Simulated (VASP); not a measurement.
Write the native input for VASP 6.6.1 that does the following.

```
Task                    : single point
Functional              : PBE
Potentials or basis     : VASP PAW PBE potentials, release 64 (Ni, Si)
Cutoff                  : 520 eV
k mesh                  : 7 × 7 × 7
Occupations             : methfessel-paxton, width 0.0444 eV
Spin                    : no spin polarisation
Dipole correction       : no
k mesh for the DOS      : 11 × 11 × 11
Occupations for the DOS : tetrahedron
Further INCAR settings  : ALGO = Normal; EDIFF = 1e-06
```

Crystal: SiNi5.

```
Ni Si
1.0
     4.57742    0.00000    0.00000
    -2.28871    3.96416    0.00000
     0.00000    0.00000    3.73131
Ni Si
5 1
Cartesian
  2.2887 0.0000 1.8657
  1.1444 1.9821 1.8657
  -1.1444 1.9821 1.8657
  -0.0002 2.6429 0.0000
  2.2885 1.3213 0.0000
  0.0000 0.0000 0.0000
```

The input as run:

POSCAR

```
SiNi5
1.0
    4.5774180000      0.0000000000      0.0000000000
   -2.2887090000      3.9641620000      0.0000000000
    0.0000000000      0.0000000000      3.7313150000
Ni Si
5 1
Direct
    0.5000000000      0.0000000000      0.5000000000
    0.5000000000      0.5000000000      0.5000000000
    0.0000000000      0.5000000000      0.5000000000
    0.3333000000      0.6667000000      0.0000000000
    0.6666000000      0.3333000000      0.0000000000
    0.0000000000      0.0000000000      0.0000000000
```

INCAR.step1

```
ALGO     = Normal         # electronic algorithm
EDIFF    = 1E-6           # SCF threshold, eV
ENCUT    = 520            # plane-wave cutoff, eV
GGA      = PE             # functional
GGA_COMPAT= F            
ISIF     = 2              # what is computed and relaxed
ISMEAR   = 1              # smearing method
LASPH    = T              # aspherical terms in the spheres
LCHARG   = T              # write CHGCAR
LMAXMIX  = 4              # l up to which the mixer works
LORBIT   = 11             # projections on sites
LREAL    = F              # projectors in reciprocal space
LWAVE    = F              # write WAVECAR
NBANDS   = 36             # bands
NEDOS    = 2001           # points of the DOS
NELM     = 120            # most SCF steps
PREC     = Accurate       # precision mode
SIGMA    = 0.0444         # smearing width, eV
```

KPOINTS.step1

```
k-points
0
Gamma
  7 7 7
```

INCAR.step2

```
ALGO     = Normal         # electronic algorithm
EDIFF    = 1E-6           # SCF threshold, eV
ENCUT    = 520            # plane-wave cutoff, eV
GGA      = PE             # functional
GGA_COMPAT= F            
ICHARG   = 11             # starting density
ISIF     = 2              # what is computed and relaxed
ISMEAR   = -5             # smearing method
LASPH    = T              # aspherical terms in the spheres
LCHARG   = F              # write CHGCAR
LMAXMIX  = 4              # l up to which the mixer works
LORBIT   = 11             # projections on sites
LREAL    = F              # projectors in reciprocal space
LWAVE    = F              # write WAVECAR
NEDOS    = 1001           # points of the DOS
NELM     = 120            # most SCF steps
PREC     = Accurate       # precision mode
SIGMA    = 0.0444         # smearing width, eV
```

KPOINTS.step2

```
k-points
0
Gamma
  11 11 11
```

Potentials or basis: VASP PAW PBE potentials, release 64 (Ni, Si).

The run is started by

```sh
$ cat potpaw_PBE.64/Ni/POTCAR potpaw_PBE.64/Si/POTCAR > POTCAR
$ cp INCAR.step1 INCAR
$ cp KPOINTS.step1 KPOINTS
$ mpirun -np 1 vasp_std > vasp.out
$ cp INCAR.step2 INCAR
$ cp KPOINTS.step2 KPOINTS
$ mpirun -np 1 vasp_std > vasp.out
```

It gave:

| Quantity | Value |
| --- | --- |
| Valence electrons inside the program's atomic spheres | Ni 9.61, 9.53 (each value once); Si 1.41 |

Run time: 12 min on 1 thread of Oxide Virtual Turin-like Processor, on a shared host, peak memory 0.41 GiB.
